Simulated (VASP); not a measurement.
# Cu (Fm-3m) in VASP: further runs, part 2 of 2

VASP 6.6.1. Earlier steps stand in the parts before.

## 4. Relaxation of cell and atoms, LDA, target pressure 22 GPa, at which the enthalpy is minimised

This run uses another cell than the first one, of 10.35 Å³/atom.

INCAR reads:

```
PREC = Accurate ; ENCUT = 600
EDIFF = 1E-7 ; ISMEAR = -1
SIGMA = 0.15 ; LREAL = False
LASPH = True ; NELM = 120
ALGO = Normal ; ISIF = 3
LWAVE = False ; LCHARG = False
GGA = CA ; IBRION = 2
NSW = 80 ; EDIFFG = -0.001
PSTRESS = 220.0 ; GGA_COMPAT = False
NELMIN = 4
```

KPOINTS reads:

```
regular mesh
0
Gamma
  20 20 20
```

POSCAR reads:

```
Cu
1.0
    0.0000000000      1.7295297641      1.7295297641
    1.7295297641      0.0000000000      1.7295297641
    1.7295297641      1.7295297641      0.0000000000
Cu
1
Direct
    0.0000000000      0.0000000000      0.0000000000
```

Potentials or basis: VASP PAW LDA potentials, release 64 (Cu).

Command:

```console
> cat potpaw_LDA.64/Cu/POTCAR > POTCAR
> mpirun -np 1 vasp_std > vasp.out
```

OUTCAR:

```text
PREC = Accurate
   ENCUT = 600
   EDIFF = 1E-7
   ISMEAR = -1
   LREAL = False
   LASPH = True
   NELM = 120
   ISIF = 3
   GGA = CA
   IBRION = 2
   NSW = 80
   EDIFFG = -0.001
   PSTRESS = 220.0
   NELMIN = 4

 ion  position               nearest neighbor table
   1  0.000  0.000  0.000-

  LATTYP: Found a face centered cubic cell.
 ALAT       =     3.4590595282

  Lattice vectors:

 A1 = (   0.0000000000,   1.7295297641,   1.7295297641)
 A2 = (   1.7295297641,   0.0000000000,   1.7295297641)
 A3 = (   1.7295297641,   1.7295297641,   0.0000000000)

Analysis of symmetry for initial positions (statically):
=====================================================================
 Subroutine PRICEL returns:
 Original cell was already a primitive cell.

 Routine SETGRP: Setting up the symmetry group for a
 face centered cubic supercell.

 Subroutine GETGRP returns: Found 48 space group operations
 (whereof 48 operations were pure point group operations)
 out of a pool of 48 trial point group operations.

The static configuration has the point symmetry O_h .
[... 160 lines left out ...]

------------------------ aborting loop because EDIFF is reached ----------------------------------------

  FORCE on cell =-STRESS in cart. coord.  units (eV):
  Direction    XX          YY          ZZ          XY          YZ          ZX
  --------------------------------------------------------------------------------------
  -------------------------------------------------------------------------------------
  Total        0.7696309      0.7696309      0.7696309     -0.0000000      0.0000000     -0.0000000
  in kB      119.1732997    119.1732997    119.1732997     -0.0000000      0.0000000     -0.0000000
  external PRESSURE =    -100.8267003 kB  Pullay stress =     220.0000000 kB
[... 24 lines left out ...]
--------------------------------------- Ionic step        2  -------------------------------------------

 number of electron      11.0000000 magnetization

 E-fermi :  10.6453     XC(G=0): -14.4919

 val. band max:       10.6009068107   @ k =   0.5000   0.3000   0.1500
 cond. band min:      10.6556927247   @ k =   0.5000   0.2500   0.1000
 fundamental gap:      0.0547859140
 Fermi energy:        10.6452543350

 k-point     1 :       0.0000    0.0000    0.0000
  band No.  band energies     occupation
      1      -0.6524      2.00000
      2       6.6871      2.00000
      3       6.6871      2.00000
      4       6.6871      2.00000
      5       7.8778      2.00000
      6       7.8778      2.00000
      7      34.9952      0.00000
      8      39.3627      0.00000
      9      39.3627      0.00000
[... 386 lines left out ...]
--------------------------------------- Ionic step        5  -------------------------------------------

 number of electron      11.0000010 magnetization

 Free energy of the ion-electron system (eV)
  ---------------------------------------------------
  ext. energy  EPLUGINS =         0.00000000
  ---------------------------------------------------
  free energy    TOTEN  =        -4.65693669 eV

  energy without entropy =       -4.63732080  energy(sigma->0) =       -4.64712875

 E-fermi :   9.7258     XC(G=0): -14.1302

 val. band max:        9.7190498289   @ k =   0.5000   0.2500   0.1000
 cond. band min:       9.8024198603   @ k =   0.5000   0.3500   0.1500
 fundamental gap:      0.0833700315
 Fermi energy:         9.7257920978

 k-point     1 :       0.0000    0.0000    0.0000
  band No.  band energies     occupation
      1      -1.0433      2.00000
      2       6.0217      2.00000
      3       6.0217      2.00000
      4       6.0217      2.00000
      5       7.1114      2.00000
      6       7.1114      2.00000
      7      33.6796      0.00000
      8      37.5499      0.00000
      9      37.5499      0.00000
[... 308 lines left out ...]
  energy  without entropy=       -4.6373208042  energy(sigma->0) =       -4.64712875

  enthalpy is  TOTEN    =        -3.2893465950 eV   P V=        1.3675900915

 reached required accuracy - stopping structural energy minimisation
```

CONTCAR:

```text
Cu
   1.00000000000000
    -0.0000000000000000    1.7076726276855019    1.7076726276855019
     1.7076726276855019   -0.0000000000000000    1.7076726276855019
     1.7076726276855019    1.7076726276855019   -0.0000000000000000
  Cu
     1
Direct
     0.0000000000000000    0.0000000000000000    0.0000000000000000

  0.00000000E+00  0.00000000E+00  0.00000000E+00
```

It took 66 s on 1 thread of Intel Xeon 8481C, shared host; peak memory 0.15 GiB.

Results:

```yaml
Free_energy: -4.6569 eV
Relaxed_volume: 9.96 Å³/atom
Relaxed_cell: a = 2.415 Å, b = 2.415 Å, c = 2.415 Å, α = 60.00°, β = 60.00°, γ = 60.00°
Space_group_after_relaxing_to_0.1_Å: Fm-3m (No. 225)
Energy_change_on_relaxing_the_run_minimises_the_enthalpy: +40.5 meV/atom
Ionic_steps: 5
Pressure_after_relaxing: 22.0 GPa
Band_gap_on_the_k_mesh: zero (an odd number of electrons rules out a gap without spin polarisation)
```

Step by step:
```tsv
step	energy change (eV)	largest force (eV/Å)	pressure (GPa)	volume (Å³)
1	0.0000	0.0000	11.92	10.35
2	0.1482	0.0000	40.88	9.40
3	0.0398	0.0000	21.83	9.97
4	0.0408	0.0000	22.03	9.96
5	0.0405	0.0000	22.00	9.96
```

Final structure:
```yaml
crystal:
  lattice:
    - [0.00000, 1.70767, 1.70767]
    - [1.70767, 0.00000, 1.70767]
    - [1.70767, 1.70767, 0.00000]
  atoms:
    - { symbol: Cu, position: [0.00000, 0.00000, 0.00000] }
```

Caveat: the cell is relaxed towards a set pressure, so the run minimises the enthalpy, not the energy. Zero-point motion and thermal expansion aren't in these numbers.

## 5. Single point, LDA

This run uses another cell than the first one, of 10.35 Å³/atom.

INCAR reads:

```
SYSTEM = Cu
ALGO = Normal
EDIFF = 1E-6
ENCUT = 600
GGA = CA
GGA_COMPAT = .FALSE.
ISIF = 2
ISMEAR = -1
LASPH = .TRUE.
LCHARG = .FALSE.
LREAL = .FALSE.
LWAVE = .FALSE.
NBANDS = 12
NELM = 120
PREC = Accurate
SIGMA = 0.15
```

KPOINTS reads:

```
k-points
0
G
  20 20 20
  0 0 0
```

POSCAR is that of step 4.

Potentials or basis: VASP PAW LDA potentials, release 64 (Cu).

Command:

```console
> cat potpaw_LDA.64/Cu/POTCAR > POTCAR
> mpirun -np 1 vasp_std > vasp.out
```

OUTCAR:

```text
SYSTEM = Cu
   EDIFF = 1E-6
   ENCUT = 600
   GGA = CA
   ISIF = 2
   ISMEAR = -1
   LASPH = .TRUE.
   LREAL = .FALSE.
   NELM = 120
   PREC = Accurate

 ion  position               nearest neighbor table
   1  0.000  0.000  0.000-

  LATTYP: Found a face centered cubic cell.
 ALAT       =     3.4590595282

  Lattice vectors:

 A1 = (   0.0000000000,   1.7295297641,   1.7295297641)
 A2 = (   1.7295297641,   0.0000000000,   1.7295297641)
 A3 = (   1.7295297641,   1.7295297641,   0.0000000000)

Analysis of symmetry for initial positions (statically):
=====================================================================
 Subroutine PRICEL returns:
 Original cell was already a primitive cell.

 Routine SETGRP: Setting up the symmetry group for a
 face centered cubic supercell.

 Subroutine GETGRP returns: Found 48 space group operations
 (whereof 48 operations were pure point group operations)
 out of a pool of 48 trial point group operations.

The static configuration has the point symmetry O_h .

Analysis of symmetry for dynamics (positions and initial velocities):
=====================================================================
 Subroutine PRICEL returns:
 Original cell was already a primitive cell.

 Routine SETGRP: Setting up the symmetry group for a
 face centered cubic supercell.

 Subroutine GETGRP returns: Found 48 space group operations
 (whereof 48 operations were pure point group operations)
 out of a pool of 48 trial point group operations.

The dynamic configuration has the point symmetry O_h .

 Subroutine INISYM returns: Found 48 space group operations
 (whereof 48 operations are pure point group operations),
 and found     1 'primitive' translations

----------------------------------------------------------------------------------------

                                     Primitive cell

  volume of cell :      10.3470

  direct lattice vectors                    reciprocal lattice vectors
[... 105 lines left out ...]
     AMIX_MAG =   1.60;   BMIX_MAG =  1.00
  volume/ion in A,a.u.               =      10.35        69.82
  Fermi-wavevector in a.u.,A,eV,Ry     =   1.670838  3.157426 37.983381  2.791700
  Thomas-Fermi vector in A             =   2.756266
   LORBIT       =      0    0 simple, 1 ext, 2 COOP (PROOUT), +10 PAW based schemes
   GGA     = CA    functional components
   LHFCALC =     F    Hartree Fock is set to
   AEXX    =    0.0000 exact exchange contribution
   IVDW    =     0    specifies the selected vdW correction
   LEPSILON=     F    determine dielectric tensor
   LRPA    =     F    only Hartree local field effects (RPA)
 non-spin polarized calculation
  energy-cutoff  :      600.00
  volume of cell :       10.35
 maximum number of plane-waves:       360
   NGX =  9   NGY =  9   NGZ =  9

 number of electron      10.9999990 magnetization

 Free energy of the ion-electron system (eV)
  ---------------------------------------------------
  ext. energy  EPLUGINS =         0.00000000
  ---------------------------------------------------
  free energy    TOTEN  =        -4.69748006 eV

  energy without entropy =       -4.67744920  energy(sigma->0) =       -4.68746463

 E-fermi :   9.1498     XC(G=0): -13.8947

 val. band max:        9.1380572330   @ k =   0.4500   0.3500   0.0000
 cond. band min:       9.2101643510   @ k =   0.5000   0.3500   0.1500
 fundamental gap:      0.0721071180
 Fermi energy:         9.1498090248

 k-point     1 :       0.0000    0.0000    0.0000
  band No.  band energies     occupation
      1      -1.2832      2.00000
      2       5.6013      2.00000
      3       5.6013      2.00000
      4       5.6013      2.00000
      5       6.6287      2.00000
      6       6.6287      2.00000
      7      32.8306      0.00000
      8      36.3769      0.00000
      9      36.3769      0.00000
     10      36.3769      0.00000
     11      39.0806      0.00000
     12      39.0806      0.00000
[... 331 lines left out ...]
 k-point    24 :      -0.3500    0.0500    0.0000
  band No.  band energies     occupation
      1       2.7650      2.00000
      2       5.6350      2.00000
      3       5.6849      2.00000
      4       5.8181      2.00000
      5       7.0099      2.00000
      6       7.3471      1.99999
      7      17.2189      0.00000
      8      30.4082      0.00000
      9      32.8261      0.00000
     10      34.4025      0.00000
     11      36.5497      0.00000
     12      38.4761      0.00000

 [... further k-points ...]
[... 5 lines left out ...]
  --------------------------------------------------------------------------------------
  -------------------------------------------------------------------------------------
  Total        0.7706051      0.7706051      0.7706051      0.0000000      0.0000000      0.0000000
  in kB      119.3241488    119.3241488    119.3241488      0.0000000      0.0000000      0.0000000
  external PRESSURE =     119.3241488 kB  Pullay stress =       0.0000000 kB

 VOLUME and BASIS-vectors are now :
 -----------------------------------------------------------------------------
  energy-cutoff  :      600.00
  volume of cell :       10.35
      direct lattice vectors                 reciprocal lattice vectors
     0.000000000  1.729529764  1.729529764    -0.289095921  0.289095921  0.289095921
     1.729529764  0.000000000  1.729529764     0.289095921 -0.289095921  0.289095921
     1.729529764  1.729529764  0.000000000     0.289095921  0.289095921 -0.289095921

 POSITION                                       TOTAL-FORCE (eV/Angst)
 -----------------------------------------------------------------------------------
      0.00000      0.00000      0.00000         0.000000     -0.000000     -0.000000
 -----------------------------------------------------------------------------------
    total drift:                                0.000000      0.000000      0.000000

  FREE ENERGIE OF THE ION-ELECTRON SYSTEM (eV)
  ---------------------------------------------------
  free  energy   TOTEN  =        -4.6974800625 eV

  energy  without entropy=       -4.6774491988  energy(sigma->0) =       -4.68746463
```

It took 54 s on 1 thread of Intel Xeon 8481C, shared host; peak memory 0.14 GiB.

Results:

| Item | Value |
| --- | --- |
| Free energy | -4.6975 eV |
| Pressure | 11.9 GPa |
| Band gap on the k mesh | zero (an odd number of electrons rules out a gap without spin polarisation) |

Caveat: the cell stands under pressure.

## 6. Overview

```tsv
task	cell	gap on the mesh (eV)	pressure (GPa)
single point	a = 2.412 Å, angles 60.0°, 1 atom	none	23.0
relaxation of cell and atoms	relaxed to 5 GPa from a = 2.488 Å, angles 60.0°, 1 atom	none	5.0
relaxation of cell and atoms	relaxed to 22 GPa from a = 2.446 Å, angles 60.0°, 1 atom	none	22.0
single point	a = 2.446 Å, angles 60.0°, 1 atom	none	11.9
```

Alike in all rows: level LDA; potentials or basis VASP PAW LDA potentials, release 64 (Cu); no spin polarisation; k mesh 20 × 20 × 20; cutoff (eV) 600; smearing fermi-dirac 0.15 eV.

Caveats: the cell stands under pressure (at least some runs); the cell is relaxed towards a set pressure, so the run minimises the enthalpy, not the energy (at least some runs).

Total energies depend on the potentials used, so only differences within one code and one set of settings carry meaning.

The gap in the log of VASP goes by the Fermi energy; the results here count the filled bands.